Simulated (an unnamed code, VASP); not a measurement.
**Two plane-wave programs on ZrTi3N4**

```
CELL_PARAMETERS angstrom
3.08469 0.00000 0.00000
0.00000 3.08469 0.00000
0.00000 0.00000 8.68915
ATOMIC_POSITIONS crystal
Zr 0.00000 0.00000 0.00000
Ti 0.00000 0.00000 0.50000
Ti 0.50000 0.50000 0.26259
Ti 0.50000 0.50000 0.73741
N 0.00000 0.00000 0.74170
N 0.50000 0.50000 0.50000
N 0.00000 0.00000 0.25830
N 0.50000 0.50000 0.00000
```

Alike in both runs: functional PBE; k mesh 12 × 12 × 6; occupations gaussian, width 0.1 eV; no spin polarisation.

The unnamed code relaxed the structure, and its values are those at the end. VASP's run is a single point on that final structure, the one shown.

```csv
,VASP,unnamed code
version,VASP 6.6.1,unnamed code
potentials or method,"VASP PAW PBE potentials, release 64 (Zr_sv, Ti_sv, N), cutoff 520 eV","scalar-relativistic, plane waves, PAW"
valence electrons in the cell,68,68
```

```tsv
	VASP	unnamed code	unnamed code less VASP
gap on the k mesh at the Fermi level (eV)	none	none	-
pressure (GPa)	0.4	0.0	-0.39
rms of the force components (eV/Å)	0.004	0.000	-0.0039
```

A gap of «none» marks a metal or a gap that the smearing closes. With one functional, cell and mesh, what is left measures potentials, basis and numerics.

How long it took:

- unnamed code: 50 s of wall time on 1 thread of an AMD EPYC 9R45 (Zen 5), started by `dft run input.yaml --threads 1 --pin off --max-ram 2560MiB --backend cpu --events-out ev --progress --plain --runs-dir out`.

Each time is that of a single run on a host shared with other jobs, which can slow it. The unnamed code's time covers its whole relaxation, of 5 steps. The unnamed code was a development build.
